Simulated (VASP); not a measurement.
# TaC (Fm-3m) in VASP: a series of runs

Aim: see how the results for TaC move with the level of theory and the settings. Levels: PBE+U, revpbe exchange, lda correlation. Tasks: single point.

All numbers are computed with VASP 6.6.1; they aren't measurements. Logs are shortened: lines on timing, memory, paths and dates and some standing lists are left out, and cuts for length are marked.

## Step 1: The cell of the first run

It takes space group Fm-3m (No. 225, cubic). The conventional cell has a = 4.446 Å, b = 4.446 Å, c = 4.446 Å, α = 90.00°, β = 90.00°, γ = 90.00°. Within 2.9 Å of Ta (site symmetry m-3m) lie 6 C at 2.22 Å. C (site symmetry m-3m) has 6 Ta at 2.22 Å within 2.9 Å.

## Step 2: Single point, PBE+U

INCAR reads:

```
SYSTEM = TaC
  PREC = Accurate
  ENCUT = 600
  EDIFF = 1E-6
  ISMEAR = 1
  SIGMA = 0.05
  LREAL = .FALSE.
  LASPH = .TRUE.
  NELM = 200
  ALGO = Normal
  ISIF = 2
  LWAVE = .FALSE.
  LCHARG = .FALSE.
  LMAXMIX = 4
  LDAU = .TRUE.
  LDAUTYPE = 2
  LDAUL = 2 -1
  LDAUU = 4 0
  LDAUJ = 0 0
  LDAUPRINT = 1
  GGA = PE
  NBANDS = 14
  GGA_COMPAT = .FALSE.
```

KPOINTS reads:

```
Automatic mesh
0
G
  10 10 10
  0 0 0
```

POSCAR reads:

```
TaC
1.0
    0.0000000000      2.2230000000      2.2230000000
    2.2230000000      0.0000000000      2.2230000000
    2.2230000000      2.2230000000      0.0000000000
Ta C
1 1
Direct
    0.0000000000      0.0000000000      0.0000000000
    0.5000000000      0.5000000000      0.5000000000
```

Potentials or basis: VASP PAW PBE potentials, release 64 (Ta_pv, C).

The run is started by

```console
$ cat potpaw_PBE.64/Ta_pv/POTCAR potpaw_PBE.64/C/POTCAR > POTCAR
$ mpirun -np 1 vasp_std > vasp.out
```

OUTCAR:

```text
SYSTEM = TaC
   PREC = Accurate
   ENCUT = 600
   EDIFF = 1E-6
   ISMEAR = 1
   LREAL = .FALSE.
   LASPH = .TRUE.
   NELM = 200
   ISIF = 2
   GGA = PE

 ion  position               nearest neighbor table
   1  0.000  0.000  0.000-   2 2.22   2 2.22   2 2.22   2 2.22   2 2.22   2 2.22
   2  0.500  0.500  0.500-   1 2.22   1 2.22   1 2.22   1 2.22   1 2.22   1 2.22

  LATTYP: Found a face centered cubic cell.
 ALAT       =     4.4460000000

  Lattice vectors:

 A1 = (   0.0000000000,   2.2230000000,   2.2230000000)
 A2 = (   2.2230000000,   0.0000000000,   2.2230000000)
 A3 = (   2.2230000000,   2.2230000000,   0.0000000000)

Analysis of symmetry for initial positions (statically):
=====================================================================
 Subroutine PRICEL returns:
 Original cell was already a primitive cell.

 Routine SETGRP: Setting up the symmetry group for a
 face centered cubic supercell.

 Subroutine GETGRP returns: Found 48 space group operations
 (whereof 48 operations were pure point group operations)
 out of a pool of 48 trial point group operations.

The static configuration has the point symmetry O_h .

Analysis of symmetry for dynamics (positions and initial velocities):
=====================================================================
 Subroutine PRICEL returns:
 Original cell was already a primitive cell.

 Routine SETGRP: Setting up the symmetry group for a
 face centered cubic supercell.

 Subroutine GETGRP returns: Found 48 space group operations
 (whereof 48 operations were pure point group operations)
 out of a pool of 48 trial point group operations.

The dynamic configuration has the point symmetry O_h .

 Subroutine INISYM returns: Found 48 space group operations
 (whereof 48 operations are pure point group operations),
 and found     1 'primitive' translations

----------------------------------------------------------------------------------------

                                     Primitive cell

  volume of cell :      21.9709

  direct lattice vectors                    reciprocal lattice vectors
     0.000000000  2.223000000  2.223000000    -0.224921278  0.224921278  0.224921278
     2.223000000  0.000000000  2.223000000     0.224921278 -0.224921278  0.224921278
     2.223000000  2.223000000  0.000000000     0.224921278  0.224921278 -0.224921278

  length of vectors
     3.143796749  3.143796749  3.143796749     0.389575080  0.389575080  0.389575080

  position of ions in fractional coordinates (direct lattice)
     0.000000000  0.000000000  0.000000000
     0.500000000  0.500000000  0.500000000

  ion indices of the primitive-cell ions
   primitive index   ion index
                 1           1
                 2           2

----------------------------------------------------------------------------------------

 KPOINTS: Automatic mesh

Automatic generation of k-mesh.
 Grid dimensions read from file:
 generate k-points for:   10   10   10

 Generating k-lattice:

  Cartesian coordinates                     Fractional coordinates (reciprocal lattice)
    -0.022492128  0.022492128  0.022492128     0.100000000  0.000000000  0.000000000
     0.022492128 -0.022492128  0.022492128     0.000000000  0.100000000  0.000000000
     0.022492128  0.022492128 -0.022492128     0.000000000  0.000000000  0.100000000

  Length of vectors
     0.038957508  0.038957508  0.038957508

  Shift w.r.t. Gamma in fractional coordinates (k-lattice)
     0.000000000  0.000000000  0.000000000

 Subroutine IBZKPT returns following result:
 ===========================================

 Found     47 irreducible k-points:

 Following reciprocal coordinates:
            Coordinates               Weight
  0.000000  0.000000  0.000000      1.000000
  0.100000  0.000000  0.000000      8.000000
  0.200000  0.000000  0.000000      8.000000
  0.300000  0.000000  0.000000      8.000000
  0.400000  0.000000  0.000000      8.000000
  0.500000  0.000000  0.000000      4.000000
[... 16 lines left out ...]
  0.300000  0.300000  0.000000      6.000000
  0.400000  0.300000  0.000000     24.000000
 [... further k-points ...]
[... 28 lines left out ...]
   PSTRESS=    0.0 pullay stress
   NELECT =      15.0000    total number of electrons
   NUPDOWN=      -1.0000    fix difference up-down
   EMIN   =  10.00;   EMAX   =-10.00  energy-range for DOS
   EFERMI =   0.00;   METHOD = LEGACY
   ISMEAR =     1;   SIGMA  =   0.05  broadening in eV -4-tet -1-fermi 0-gaus
   EFERMI_NEDOS =   21; number of points for ismear=-14 and -15
   IALGO  =     38    algorithm
   IMIX   =      4    mixing-type and parameters
     AMIX     =   0.40;   BMIX     =  1.00
     AMIX_MAG =   1.60;   BMIX_MAG =  1.00
  volume/ion in A,a.u.               =      10.99        74.13
  Fermi-wavevector in a.u.,A,eV,Ry     =   1.441526  2.724089 28.272865  2.077997
  Thomas-Fermi vector in A             =   2.560148
   LORBIT       =      0    0 simple, 1 ext, 2 COOP (PROOUT), +10 PAW based schemes
 LDA+U is selected, type is set to LDAUTYPE =  2
   angular momentum for each species LDAUL =     2   -1
   U (eV)           for each species LDAUU =   4.0  0.0
   J (eV)           for each species LDAUJ =   0.0  0.0
   GGA     = PE    functional components
   LHFCALC =     F    Hartree Fock is set to
   AEXX    =    0.0000 exact exchange contribution
   IVDW    =     0    specifies the selected vdW correction
   LEPSILON=     F    determine dielectric tensor
   LRPA    =     F    only Hartree local field effects (RPA)
 non-spin polarized calculation
 Methfessel and Paxton  Order N= 1 SIGMA  =   0.05
  energy-cutoff  :      600.00
  volume of cell :       21.97
 maximum number of plane-waves:       754
 NGX is ok and might be reduce to    28
   NGX = 13   NGY = 13   NGZ = 13

atom =   1  type =  1  l = 2

 onsite density matrix

spin component  1

  0.2057  0.0000  0.0000 -0.0000 -0.0000
  0.0000  0.2057 -0.0000 -0.0000 -0.0000
  0.0000 -0.0000  0.2644 -0.0000  0.0000
 -0.0000 -0.0000 -0.0000  0.2057  0.0000
 -0.0000 -0.0000  0.0000  0.0000  0.2644

spin component  2

  0.2057  0.0000  0.0000 -0.0000 -0.0000
  0.0000  0.2057 -0.0000 -0.0000 -0.0000
  0.0000 -0.0000  0.2644 -0.0000  0.0000
 -0.0000 -0.0000 -0.0000  0.2057  0.0000
 -0.0000 -0.0000  0.0000  0.0000  0.2644

 occupancies and eigenvectors

  o =  0.2057  v =  0.0000 -0.4269  0.0000  0.9043 -0.0000  0.0000  0.0000  0.0000  0.0000  0.0000      0.0000  0.0000  0.0000  0.0000  0.0000  0.0000  0.0000  0.0000  0.0000  0.0000
  o =  0.2057  v =  0.0000  0.0000  0.0000  0.0000  0.0000  0.0000 -0.4269  0.0000  0.9043 -0.0000      0.0000  0.0000  0.0000  0.0000  0.0000  0.0000  0.0000  0.0000  0.0000  0.0000
  o =  0.2057  v =  0.0000  0.9043  0.0000  0.4269  0.0000  0.0000  0.0000  0.0000  0.0000  0.0000      0.0000  0.0000  0.0000  0.0000  0.0000  0.0000  0.0000  0.0000  0.0000  0.0000
  o =  0.2057  v =  0.0000  0.0000  0.0000  0.0000  0.0000  0.0000  0.9043  0.0000  0.4269  0.0000      0.0000  0.0000  0.0000  0.0000  0.0000  0.0000  0.0000  0.0000  0.0000  0.0000
  o =  0.2057  v =  0.0000  0.0000  0.0000  0.0000  0.0000  1.0000  0.0000  0.0000  0.0000  0.0000      0.0000  0.0000  0.0000  0.0000  0.0000  0.0000  0.0000  0.0000  0.0000  0.0000
  o =  0.2057  v =  1.0000  0.0000  0.0000  0.0000  0.0000  0.0000  0.0000  0.0000  0.0000  0.0000      0.0000  0.0000  0.0000  0.0000  0.0000  0.0000  0.0000  0.0000  0.0000  0.0000
  o =  0.2644  v =  0.0000  0.0000  0.0000  0.0000  0.0000  0.0000 -0.0000  0.9983 -0.0000 -0.0578      0.0000  0.0000  0.0000  0.0000  0.0000  0.0000  0.0000  0.0000  0.0000  0.0000
  o =  0.2644  v =  0.0000 -0.0000  0.9983 -0.0000 -0.0578  0.0000  0.0000  0.0000  0.0000  0.0000      0.0000  0.0000  0.0000  0.0000  0.0000  0.0000  0.0000  0.0000  0.0000  0.0000
  o =  0.2644  v =  0.0000 -0.0000  0.0578 -0.0000  0.9983  0.0000  0.0000  0.0000  0.0000  0.0000      0.0000  0.0000  0.0000  0.0000  0.0000  0.0000  0.0000  0.0000  0.0000  0.0000
  o =  0.2644  v =  0.0000  0.0000  0.0000  0.0000  0.0000  0.0000 -0.0000  0.0578 -0.0000  0.9983      0.0000  0.0000  0.0000  0.0000  0.0000  0.0000  0.0000  0.0000  0.0000  0.0000

 number of electron      14.9999999 magnetization

 Free energy of the ion-electron system (eV)
  ---------------------------------------------------
  ext. energy  EPLUGINS =         0.00000000
  ---------------------------------------------------
  free energy    TOTEN  =       -18.59903166 eV

  energy without entropy =      -18.59878882  energy(sigma->0) =      -18.59895071

 E-fermi :   9.0500     XC(G=0): -13.2478

 val. band max:        8.9753728758   @ k =  -0.2000   0.1000   0.0000
 cond. band min:       9.0604129190   @ k =   0.1000   0.0000   0.0000
 fundamental gap:      0.0850400432
 Fermi energy:         9.0500139661

 k-point     1 :       0.0000    0.0000    0.0000
  band No.  band energies     occupation
      1     -26.9677      2.00000
      2     -26.9677      2.00000
      3     -26.9677      2.00000
      4      -6.2667      2.00000
      5       7.8271      2.00000
      6       7.8271      2.00000
      7       7.8271      2.00000
      8       8.2291      2.00000
      9       8.2291      2.00000
     10       8.2291      2.00000
     11       9.7323     -0.00000
     12       9.7323     -0.00000
     13      15.2612      0.00000
     14      18.5176      0.00000
[... 377 lines left out ...]
      1     -27.4854      2.00000
      2     -27.1781      2.00000
      3     -27.1565      2.00000
      4      -3.7431      2.00000
      5       2.6524      2.00000
      6       4.6025      2.00000
      7       6.0718      2.00000
      8       6.9883      2.00000
      9      11.8649      0.00000
     10      13.2558      0.00000
     11      13.4342      0.00000
     12      16.1009      0.00000
     13      19.0304      0.00000
     14      20.7839      0.00000

 [... further k-points ...]

------------------------ aborting loop because EDIFF is reached ----------------------------------------

  FORCE on cell =-STRESS in cart. coord.  units (eV):
  Direction    XX          YY          ZZ          XY          YZ          ZX
  --------------------------------------------------------------------------------------
  -------------------------------------------------------------------------------------
  Total        2.6338978      2.6338978      2.6338978     -0.0000000      0.0000000     -0.0000000
  in kB      192.0707007    192.0707007    192.0707007     -0.0000000      0.0000000     -0.0000000
  external PRESSURE =     192.0707007 kB  Pullay stress =       0.0000000 kB

 VOLUME and BASIS-vectors are now :
 -----------------------------------------------------------------------------
  energy-cutoff  :      600.00
  volume of cell :       21.97
      direct lattice vectors                 reciprocal lattice vectors
     0.000000000  2.223000000  2.223000000    -0.224921278  0.224921278  0.224921278
     2.223000000  0.000000000  2.223000000     0.224921278 -0.224921278  0.224921278
     2.223000000  2.223000000  0.000000000     0.224921278  0.224921278 -0.224921278

 POSITION                                       TOTAL-FORCE (eV/Angst)
 -----------------------------------------------------------------------------------
      0.00000      0.00000      0.00000        -0.000000      0.000000      0.000000
      2.22300      2.22300      2.22300         0.000000     -0.000000     -0.000000
 -----------------------------------------------------------------------------------
    total drift:                                0.000000      0.000000      0.000000

  FREE ENERGIE OF THE ION-ELECTRON SYSTEM (eV)
  ---------------------------------------------------
  free  energy   TOTEN  =       -18.5990316589 eV

  energy  without entropy=      -18.5987888196  energy(sigma->0) =      -18.59895071
```

It took 44 s on 1 thread of Intel Xeon 8259CL, shared host; peak memory 0.17 GiB.

Results:

* Free energy: -18.5990 eV
* Pressure: 19.2 GPa
* Band gap on the k mesh: zero (an odd number of electrons rules out a gap without spin polarisation)

Eigenvalues of the final occupation matrices:
| site | spin | trace | eigenvalues |
| --- | --- | --- | --- |
| site 1 d | 1 | 1.15 | 0.21 0.21 0.21 0.26 0.26 |
| site 1 d | 2 | 1.15 | 0.21 0.21 0.21 0.26 0.26 |

Caveat: the cell stands under pressure; spin-orbit coupling is left out, which moves the levels of the heavy elements; an odd number of electrons without spin polarisation forces a metal; a magnetic or distorted state may lie lower; U without spin polarisation on a metal has little footing; the U is typed as a test and isn't derived for this compound.

## Step 3: Single point, revpbe exchange, lda correlation, non-collinear spin, typed start, spin-orbit coupling (8.79 Å³/atom)

This run uses another cell than the first one, of 8.79 Å³/atom.

INCAR reads:

```
  PREC = Accurate
  ENCUT = 600
  EDIFF = 1E-6
  ISMEAR = -1
  SIGMA = 0.15
  LREAL = F
  LASPH = T
  NELM = 200
  ALGO = Normal
  ISIF = 2
  LWAVE = F
  LCHARG = F
  MAGMOM = 0.029 0.045 -0.026 0 0 0
  LORBIT = 11
  LSORBIT = T
  GGA_COMPAT = F
  LORBMOM = T
  LMAXMIX = 4
  GGA = LIBXC
  LIBXC1 = GGA_X_PBE_R
  LIBXC2 = LDA_C_PW
  NBANDS = 27
```

KPOINTS reads:

```
Automatic mesh
0
Gamma
  8 8 8
```

POSCAR reads:

```
TaC
1.0
    0.0000000000      2.0636503954      2.0636503954
    2.0636503954      0.0000000000      2.0636503954
    2.0636503954      2.0636503954      0.0000000000
Ta C
1 1
Direct
    0.0000000000      0.0000000000      0.0000000000
    0.5000000000      0.5000000000      0.5000000000
```

Potentials or basis: VASP PAW PBE potentials, release 64 (Ta_pv, C).

The run is started by

```console
$ cat potpaw_PBE.64/Ta_pv/POTCAR potpaw_PBE.64/C/POTCAR > POTCAR
$ mpirun -np 1 vasp_ncl > vasp.out
```

OUTCAR:

```text
PREC = Accurate
   ENCUT = 600
   EDIFF = 1E-6
   ISMEAR = -1
   LREAL = F
   LASPH = T
   NELM = 200
   ISIF = 2
   LORBIT = 11
   LSORBIT = T
   GGA = LIBXC

 ion  position               nearest neighbor table
   1  0.000  0.000  0.000-   2 2.06   2 2.06   2 2.06   2 2.06   2 2.06   2 2.06
   2  0.500  0.500  0.500-   1 2.06   1 2.06   1 2.06   1 2.06   1 2.06   1 2.06

  LATTYP: Found a face centered cubic cell.
 ALAT       =     4.1273007908

  Lattice vectors:

 A1 = (   0.0000000000,   2.0636503954,   2.0636503954)
 A2 = (   2.0636503954,   0.0000000000,   2.0636503954)
 A3 = (   2.0636503954,   2.0636503954,   0.0000000000)

Analysis of symmetry for initial positions (statically):
=====================================================================
 Subroutine PRICEL returns:
 Original cell was already a primitive cell.

 Routine SETGRP: Setting up the symmetry group for a
 face centered cubic supercell.

[... 980 lines left out ...]
    -0.0098267    -0.0024567     0.0000000    -0.0024567     0.0000000
 l=   3
     0.0000000     0.0000000     0.0000000     0.0000000     0.0000000     0.0000000     0.0000000
     0.0000000     0.0000000     0.0000000     0.0000000     0.0000000     0.0000000     0.0000000
     0.0000000     0.0000000     0.0000000     0.0000000     0.0000000     0.0000000     0.0000000
     0.0000000     0.0000000     0.0000000     0.0000000     0.0000000     0.0000000     0.0000000
     0.0000000     0.0000000     0.0000000     0.0000000     0.0000000     0.0000000     0.0000000
     0.0000000     0.0000000     0.0000000     0.0000000     0.0000000     0.0000000     0.0000000
     0.0000000     0.0000000     0.0000000     0.0000000     0.0000000     0.0000000     0.0000000

 Ion:    2  E_soc:     -0.0002255
 l=   1
     0.0000000    -0.0000376    -0.0000376
    -0.0000376     0.0000000    -0.0000376
    -0.0000376    -0.0000376     0.0000000
 l=   2
     0.0000000     0.0000000     0.0000000     0.0000000     0.0000000
     0.0000000     0.0000000     0.0000000     0.0000000     0.0000000
     0.0000000     0.0000000     0.0000000     0.0000000     0.0000000
     0.0000000     0.0000000     0.0000000     0.0000000     0.0000000
     0.0000000     0.0000000     0.0000000     0.0000000     0.0000000
 l=   3
     0.0000000     0.0000000     0.0000000     0.0000000     0.0000000     0.0000000     0.0000000
     0.0000000     0.0000000     0.0000000     0.0000000     0.0000000     0.0000000     0.0000000
     0.0000000     0.0000000     0.0000000     0.0000000     0.0000000     0.0000000     0.0000000
     0.0000000     0.0000000     0.0000000     0.0000000     0.0000000     0.0000000     0.0000000
     0.0000000     0.0000000     0.0000000     0.0000000     0.0000000     0.0000000     0.0000000
     0.0000000     0.0000000     0.0000000     0.0000000     0.0000000     0.0000000     0.0000000
     0.0000000     0.0000000     0.0000000     0.0000000     0.0000000     0.0000000     0.0000000

 total charge

# of ion       s       p       d       tot
------------------------------------------
    1        0.373   6.436   2.828   9.637
    2        0.931   1.812   0.000   2.743
--------------------------------------------------
tot          1.304   8.247   2.828  12.380

 magnetization (x)

# of ion       s       p       d       tot
------------------------------------------
    1        0.000  -0.000   0.000   0.000
    2        0.000   0.000   0.000   0.000
--------------------------------------------------
tot          0.000   0.000   0.000   0.000

 magnetization (y)

# of ion       s       p       d       tot
------------------------------------------
    1        0.000  -0.000   0.000   0.000
    2        0.000   0.000   0.000   0.000
--------------------------------------------------
tot          0.000   0.000   0.000   0.000

 magnetization (z)

# of ion       s       p       d       tot
------------------------------------------
    1       -0.000   0.000  -0.000  -0.000
    2       -0.000  -0.000   0.000  -0.000
--------------------------------------------------
tot         -0.000  -0.000  -0.000  -0.000
```

OSZICAR:

```text
N       E                     dE             d eps       ncg     rms          rms(c)
DAV:   1     0.137364262438E+03    0.13736E+03   -0.84877E+03 14040   0.133E+03
DAV:   2    -0.137290119413E+02   -0.15109E+03   -0.14307E+03 15864   0.394E+02
DAV:   3    -0.207464585701E+02   -0.70174E+01   -0.68876E+01 16988   0.777E+01
DAV:   4    -0.208138830459E+02   -0.67424E-01   -0.67316E-01 16097   0.775E+00
DAV:   5    -0.208143172716E+02   -0.43423E-03   -0.43411E-03 17345   0.620E-01    0.376E+01
DAV:   6    -0.168295219969E+02    0.39848E+01   -0.83627E+00 16028   0.287E+01    0.140E+01
DAV:   7    -0.168842804920E+02   -0.54758E-01   -0.10369E+00 15742   0.724E+00    0.879E+00
DAV:   8    -0.168833884885E+02    0.89200E-03   -0.93693E-02 16259   0.266E+00    0.325E+00
DAV:   9    -0.168646517433E+02    0.18737E-01   -0.23621E-02 15901   0.147E+00    0.766E-01
DAV:  10    -0.168641573083E+02    0.49444E-03   -0.49794E-03 16942   0.524E-01    0.139E-01
DAV:  11    -0.168641975505E+02   -0.40242E-04   -0.32317E-04 16153   0.170E-01    0.758E-02
DAV:  12    -0.168642002923E+02   -0.27418E-05   -0.16683E-05 17343   0.505E-02    0.166E-02
DAV:  13    -0.168642010628E+02   -0.77052E-06   -0.13317E-06 16330   0.110E-02
   1 F= -.16864201E+02 E0= -.16845118E+02  d E =-.381657E-01  mag=    -0.0000    -0.0000     0.0000
```

stdout:

```text
POSCAR found type information on POSCAR TaC
 POSCAR found :  2 types and       2 ions
 scaLAPACK will be used
 -----------------------------------------------------------------------------
|                                                                             |
|                                                                             |
|     You enforced a specific xc type in the INCAR file but a different       |
|     I HOPE YOU KNOW WHAT YOU ARE DOING!                                     |
|                                                                             |
 -----------------------------------------------------------------------------

 LDA part: xc-table for (None,None), standard interpolation
 POSCAR, INCAR and KPOINTS ok, starting setup
 FFT: planning ... GRIDC
 FFT: planning ... GRID_SOFT
 FFT: planning ... GRID
 WAVECAR not read
 entering main loop
```

Wall time 9.2 min (1 thread of Intel Xeon 8259CL, shared host); peak memory 0.36 GiB.

What came out:

```yaml
Free_energy: -16.8642 eV
Pressure: 156.0 GPa
Net_moment: 0.00 μB per cell
Valence_electrons_inside_the_program's_atomic_spheres: Ta 9.64; C 2.74
```

Moments on the atoms (μB; x, y, z):
```
Ta  0.00 0.00 0.00
C   0.00 0.00 0.00
```

Caveat: the cell stands under pressure; the PAW data sets were made with another functional, which shifts forces and pressure a little.

The gap in the log of VASP goes by the Fermi energy; the results here count the filled bands.